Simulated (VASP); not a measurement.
# SrNbO3 (P4/mmm) in VASP: single point with LDA

Aim: the single point of SrNbO3 with LDA.

All numbers are computed with VASP 6.6.1; they aren't measurements. Logs are shortened: lines on timing, memory, paths and dates and some standing lists are left out, and cuts for length are marked.

## (1) The cell of the first run

Symmetry: P4/mmm, No. 123, tetragonal system. The conventional cell has a = 3.971 Å, b = 3.971 Å, c = 4.070 Å, α = 90.00°, β = 90.00°, γ = 90.00°. Sr (site symmetry 4/mmm) has 12 O at 2.81 to 2.84 Å and 8 Nb at 3.47 Å within 3.7 Å. Nb (site symmetry 4/mmm) has 6 O at 1.99 to 2.03 Å within 2.6 Å. Within 2.6 Å of O (site symmetry mmm) lie 2 Nb at 1.99 Å. O (site symmetry 4/mmm) has 2 Nb at 2.03 Å within 2.7 Å.

## (2) Single point, LDA

INCAR

```
SYSTEM = SrNbO3
PREC = Accurate ; ENCUT = 600
EDIFF = 1E-6 ; ISMEAR = -1
SIGMA = 0.15 ; LREAL = .FALSE.
LASPH = .TRUE. ; NELM = 120
ALGO = Normal ; ISIF = 2
LWAVE = .FALSE. ; LCHARG = .FALSE.
GGA = CA ; NBANDS = 28
GGA_COMPAT = .FALSE.
```

KPOINTS

```
Automatic mesh
0
G
  6 6 6
  0 0 0
```

POSCAR

```
SrNbO3
1.0
    4.0696897600      0.0000000000      0.0000000000
    0.0000000000      3.9714851958      0.0000000000
    0.0000000000      0.0000000000      3.9714851958
Sr Nb O
1 1 3
Direct
    0.5000000000      0.5000000000      0.5000000000
    0.0000000000      0.0000000000      0.0000000000
    0.0000000000      0.5000000000      0.0000000000
    0.0000000000      0.0000000000      0.5000000000
    0.5000000000      0.0000000000      0.0000000000
```

Potentials or basis: VASP PAW LDA potentials, release 64 (Sr_sv, Nb_sv, O).

Launch:

```bash
cat potpaw_LDA.64/Sr_sv/POTCAR potpaw_LDA.64/Nb_sv/POTCAR potpaw_LDA.64/O/POTCAR > POTCAR
mpirun -np 1 vasp_std > vasp.out
```

OUTCAR:

```text
SYSTEM = SrNbO3
   PREC = Accurate
   ENCUT = 600
   EDIFF = 1E-6
   ISMEAR = -1
   LREAL = .FALSE.
   LASPH = .TRUE.
   NELM = 120
   ISIF = 2
   GGA = CA

 ion  position               nearest neighbor table
   1  0.500  0.500  0.500-   5 2.81   5 2.81   5 2.81   5 2.81   4 2.84   4 2.84   3 2.84   3 2.84
                             3 2.84   4 2.84   3 2.84   4 2.84   2 3.47   2 3.47   2 3.47   2 3.47
   2  0.000  0.000  0.000-   3 1.99   4 1.99   4 1.99   3 1.99   5 2.03   5 2.03   1 3.47   1 3.47
                             1 3.47   1 3.47   1 3.47   1 3.47   1 3.47   1 3.47
   3  0.000  0.500  0.000-   2 1.99   2 1.99   1 2.84   1 2.84   1 2.84   1 2.84
   4  0.000  0.000  0.500-   2 1.99   2 1.99   1 2.84   1 2.84   1 2.84   1 2.84
   5  0.500  0.000  0.000-   2 2.03   2 2.03   1 2.81   1 2.81   1 2.81   1 2.81

  LATTYP: Found a simple tetragonal cell.
 ALAT       =     3.9714851958
 C/A-ratio  =     1.0247274154

  Lattice vectors:

 A1 = (   0.0000000000,   3.9714851958,   0.0000000000)
 A2 = (   0.0000000000,   0.0000000000,   3.9714851958)
 A3 = (   4.0696897600,   0.0000000000,   0.0000000000)

Analysis of symmetry for initial positions (statically):
=====================================================================
 Subroutine PRICEL returns:
 Original cell was already a primitive cell.

 Routine SETGRP: Setting up the symmetry group for a
 simple tetragonal supercell.

 Subroutine GETGRP returns: Found 16 space group operations
 (whereof 16 operations were pure point group operations)
 out of a pool of 16 trial point group operations.

The static configuration has the point symmetry D_4h.

Analysis of symmetry for dynamics (positions and initial velocities):
=====================================================================
 Subroutine PRICEL returns:
 Original cell was already a primitive cell.

 Routine SETGRP: Setting up the symmetry group for a
 simple tetragonal supercell.

 Subroutine GETGRP returns: Found 16 space group operations
 (whereof 16 operations were pure point group operations)
 out of a pool of 16 trial point group operations.

The dynamic configuration has the point symmetry D_4h.

 Subroutine INISYM returns: Found 16 space group operations
 (whereof 16 operations are pure point group operations),
 and found     1 'primitive' translations

----------------------------------------------------------------------------------------
[... 99 lines left out ...]
   EDIFF  = 0.1E-05   stopping-criterion for ELM
   LREAL  =      F    real-space projection
   EDIFFG = 0.1E-04   stopping-criterion for IOM
   NSW    =      0    number of steps for IOM
   IBRION =     -1    ionic relax: 0-MD 1-quasi-New 2-CG
   NFREE  =      0    steps in history (QN), initial steepest desc. (CG)
   ISIF   =      2    stress and relaxation
   ISYM   =      2    0-nonsym 1-usesym 2-fastsym
   POTIM  = 0.5000    time-step for ionic-motion
   TEBEG  =    0.0;   TEEND  =   0.0 temperature during run
   PSTRESS=    0.0 pullay stress
   NELECT =      41.0000    total number of electrons
   NUPDOWN=      -1.0000    fix difference up-down
   EMIN   =  10.00;   EMAX   =-10.00  energy-range for DOS
   EFERMI =   0.00;   METHOD = LEGACY
   ISMEAR =    -1;   SIGMA  =   0.15  broadening in eV -4-tet -1-fermi 0-gaus
   EFERMI_NEDOS =   21; number of points for ismear=-14 and -15
   IALGO  =     38    algorithm
   IMIX   =      4    mixing-type and parameters
     AMIX     =   0.40;   BMIX     =  1.00
     AMIX_MAG =   1.60;   BMIX_MAG =  1.00
  volume/ion in A,a.u.               =      12.84        86.64
  Fermi-wavevector in a.u.,A,eV,Ry     =   1.409874  2.664276 27.044919  1.987745
  Thomas-Fermi vector in A             =   2.531886
   LORBIT       =      0    0 simple, 1 ext, 2 COOP (PROOUT), +10 PAW based schemes
   GGA     = CA    functional components
   LHFCALC =     F    Hartree Fock is set to
   AEXX    =    0.0000 exact exchange contribution
   IVDW    =     0    specifies the selected vdW correction
   LEPSILON=     F    determine dielectric tensor
   LRPA    =     F    only Hartree local field effects (RPA)
 non-spin polarized calculation
  energy-cutoff  :      600.00
  volume of cell :       64.19
 maximum number of plane-waves:      2208
 NGX is ok and might be reduce to    36

 number of electron      40.9999990 magnetization

 Free energy of the ion-electron system (eV)
  ---------------------------------------------------
  ext. energy  EPLUGINS =         0.00000000
  ---------------------------------------------------
  free energy    TOTEN  =       -45.32857522 eV

  energy without entropy =      -45.23462841  energy(sigma->0) =      -45.28160182

 E-fermi :   7.6630     XC(G=0): -11.6808

 val. band max:        7.6294617195   @ k =   0.1667   0.1667   0.1667
 cond. band min:       7.6784307534   @ k =   0.1667   0.1667   0.1667
 fundamental gap:      0.0489690339
 Fermi energy:         7.6630497338

 k-point     1 :       0.0000    0.0000    0.0000
  band No.  band energies     occupation
      1     -48.5578      2.00000
      2     -28.4555      2.00000
      3     -24.9782      2.00000
      4     -24.9782      2.00000
      5     -24.9133      2.00000
      6     -12.6976      2.00000
[... 733 lines left out ...]
     27      12.4344      0.00000
     28      13.2787      0.00000

 [... further k-points ...]

------------------------ aborting loop because EDIFF is reached ----------------------------------------

  FORCE on cell =-STRESS in cart. coord.  units (eV):
  Direction    XX          YY          ZZ          XY          YZ          ZX
  --------------------------------------------------------------------------------------
  -------------------------------------------------------------------------------------
  Total       -2.8434136      0.0496023      0.0496023      0.0000000      0.0000000     -0.0000000
  in kB      -70.9714065      1.2380697      1.2380697      0.0000000      0.0000000     -0.0000000
  external PRESSURE =     -22.8317557 kB  Pullay stress =       0.0000000 kB

 VOLUME and BASIS-vectors are now :
 -----------------------------------------------------------------------------
  energy-cutoff  :      600.00
  volume of cell :       64.19
      direct lattice vectors                 reciprocal lattice vectors
     4.069689760  0.000000000  0.000000000     0.245718976  0.000000000  0.000000000
     0.000000000  3.971485196  0.000000000     0.000000000  0.251794971  0.000000000
     0.000000000  0.000000000  3.971485196     0.000000000  0.000000000  0.251794971

 POSITION                                       TOTAL-FORCE (eV/Angst)
 -----------------------------------------------------------------------------------
      2.03484      1.98574      1.98574         0.000000      0.000000      0.000000
      0.00000      0.00000      0.00000         0.000000      0.000000      0.000000
      0.00000      1.98574      0.00000         0.000000      0.000000      0.000000
      0.00000      0.00000      1.98574         0.000000      0.000000      0.000000
      2.03484      0.00000      0.00000         0.000000      0.000000      0.000000
 -----------------------------------------------------------------------------------
    total drift:                                0.000000      0.000000     -0.000000

  FREE ENERGIE OF THE ION-ELECTRON SYSTEM (eV)
  ---------------------------------------------------
  free  energy   TOTEN  =       -45.3285752189 eV

  energy  without entropy=      -45.2346284130  energy(sigma->0) =      -45.28160182
```

stdout:

```text
POSCAR found type information on POSCAR SrNbO
 POSCAR found :  3 types and       5 ions
 scaLAPACK will be used
 LDA part: xc-table for (Slater(with rela. corr.)+CA(PZ))
 , standard interpolation
 POSCAR, INCAR and KPOINTS ok, starting setup
 FFT: planning ... GRIDC
 FFT: planning ... GRID_SOFT
 FFT: planning ... GRID
 WAVECAR not read
 entering main loop
```

It took 57 s on 1 thread of Intel Xeon 8481C, shared host; peak memory 0.22 GiB.

Results:

* Free energy: -45.3286 eV
* Pressure: -2.3 GPa
* Band gap on the k mesh: zero (an odd number of electrons rules out a gap without spin polarisation)

Levels at points of the mesh, in eV from the Fermi level:
```csv
k point,band 18,band 19,band 20,band 21,band 22,band 23
"(0.00, 0.00, 0.00)",-4.01,-3.97,-3.97,-1.22,-1.22,-1.16
"(0.50, 0.00, 0.00)",-5.48,-4.18,-4.18,-0.88,1.37,1.37
"(0.00, 0.50, 0.00)",-5.47,-4.22,-4.19,-0.89,1.68,1.68
"(0.50, 0.50, 0.00)",-5.16,-4.63,-3.69,1.42,1.71,2.41
"(0.00, 0.50, 0.50)",-5.01,-4.71,-3.63,1.72,1.72,2.62
"(0.50, 0.50, 0.50)",-3.59,-3.59,-3.56,2.84,2.84,2.95
```

Caveat: the stress differs along the axes, from -7 to 0 GPa; an odd number of electrons without spin polarisation forces a metal; a magnetic or distorted state may lie lower.

The gap in the log of VASP goes by the Fermi energy; the results here count the filled bands.